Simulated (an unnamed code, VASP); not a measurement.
**Two plane-wave programs on KAgAuC6N6**

The input INCAR:

```
PREC = Accurate ; ENCUT = 600
EDIFF = 1E-6 ; ISMEAR = 0
SIGMA = 0.1 ; LREAL = Auto
LASPH = True ; NELM = 100
ALGO = Normal ; ISIF = 3
LWAVE = False ; LCHARG = False
GGA = PE ; IBRION = 2
NSW = 90 ; EDIFFG = -0.04
```

File KPOINTS:

```
Automatic mesh
0
Gamma
  4 4 4
```

POSCAR

```
KAgAuC6N6
1.0
    0.0000000000      5.1995000000      5.1995000000
    5.1995000000      0.0000000000      5.1995000000
    5.1995000000      5.1995000000      0.0000000000
K Ag C Au N
1 1 6 1 6
Direct
    0.7500000000      0.7500000000      0.7500000000
    0.0000000000      0.0000000000      0.0000000000
    0.8055582300      0.1944417700      0.1944417700
    0.1944417700      0.1944417700      0.8055582300
    0.8055582300      0.1944417700      0.8055582300
    0.1944417700      0.8055582300      0.8055582300
    0.8055582300      0.8055582300      0.1944417700
    0.1944417700      0.8055582300      0.1944417700
    0.5000000000      0.5000000000      0.5000000000
    0.6930474100      0.3069525900      0.3069525900
    0.3069525900      0.3069525900      0.6930474100
    0.6930474100      0.3069525900      0.6930474100
    0.3069525900      0.6930474100      0.6930474100
    0.6930474100      0.6930474100      0.3069525900
    0.3069525900      0.6930474100      0.3069525900
```

Input for the unnamed code:

```yaml
crystal:
  lattice:
    - [0.0, 5.1995, 5.1995]
    - [5.1995, 0.0, 5.1995]
    - [5.1995, 5.1995, 0.0]
  atoms:
    - { symbol: K, position: [0.75, 0.75, 0.75] }
    - { symbol: Ag, position: [0.0, 0.0, 0.0] }
    - { symbol: C, position: [0.80555823, 0.19444177, 0.19444177] }
    - { symbol: C, position: [0.19444177, 0.19444177, 0.80555823] }
    - { symbol: C, position: [0.80555823, 0.19444177, 0.80555823] }
    - { symbol: C, position: [0.19444177, 0.80555823, 0.80555823] }
    - { symbol: C, position: [0.80555823, 0.80555823, 0.19444177] }
    - { symbol: C, position: [0.19444177, 0.80555823, 0.19444177] }
    - { symbol: Au, position: [0.5, 0.5, 0.5] }
    - { symbol: "N", position: [0.69304741, 0.30695259, 0.30695259] }
    - { symbol: "N", position: [0.30695259, 0.30695259, 0.69304741] }
    - { symbol: "N", position: [0.69304741, 0.30695259, 0.69304741] }
    - { symbol: "N", position: [0.30695259, 0.69304741, 0.69304741] }
    - { symbol: "N", position: [0.69304741, 0.69304741, 0.30695259] }
    - { symbol: "N", position: [0.30695259, 0.69304741, 0.30695259] }
basis:
  ecutwfc: 420
kpoints:
  mp_grid: { grid: [4, 4, 4] }
hamiltonian:
  xc: pbe
scf:
  occupations: { method: gaussian, width: 0.1 }
  lower_state_search: "off"
output:
  forces: true
  stress: true
  eigenvalues: true
relax:
  adjacent_minimum: "off"
  f_tol: 0.04
  max_steps: 70
  cell: { stress_tol: 0.4 }
```

Alike in both runs: task relaxation of cell and atoms; functional PBE; k mesh 4 × 4 × 4; occupations gaussian, width 0.1 eV; no spin polarisation.

```csv
,VASP,unnamed code
version,VASP 6.6.1,unnamed code
potentials or method,"VASP PAW PBE potentials, release 64 (K_sv, Ag, C, Au, N)","scalar-relativistic, plane waves, PAW"
plane-wave cutoff (eV),600,420
valence electrons in the cell,85,101
```

|  | VASP | unnamed code | unnamed code less VASP |
| --- | --- | --- | --- |
| gap on the k mesh at the Fermi level, each at its own relaxed structure (eV) | none | none | - |
| relaxed volume (Å³/atom) | 24.32 | 24.17 | -0.147 |
| relaxed length of the cell vector where the two differ most in proportion (Å) | 8.020 | 8.004 | -0.0162 |

A gap of «none» marks a metal or a gap that the smearing closes. VASP's potentials hold 85 valence electrons a cell and the unnamed code's 101, so a difference there can come from the potentials and not from the codes.

Neither program's run includes spin-orbit coupling. Noted on VASP's run: the standard files for N, O and F lose accuracy on very short bonds; the volume moved by over 15 %.

How long it took:

- unnamed code: 57 s of wall time on 1 thread of an AMD EPYC 9R45 (Zen 5), started by `dft run input.yaml --threads 1 --pin off --max-ram 2560MiB --backend cpu --events-out ev --progress --plain --runs-dir out`.

Each time is that of a single run on a shared host, so it is rough. The unnamed code's time covers its whole relaxation, of 10 steps. The unnamed code was a development build. These times show the scale of the cost.
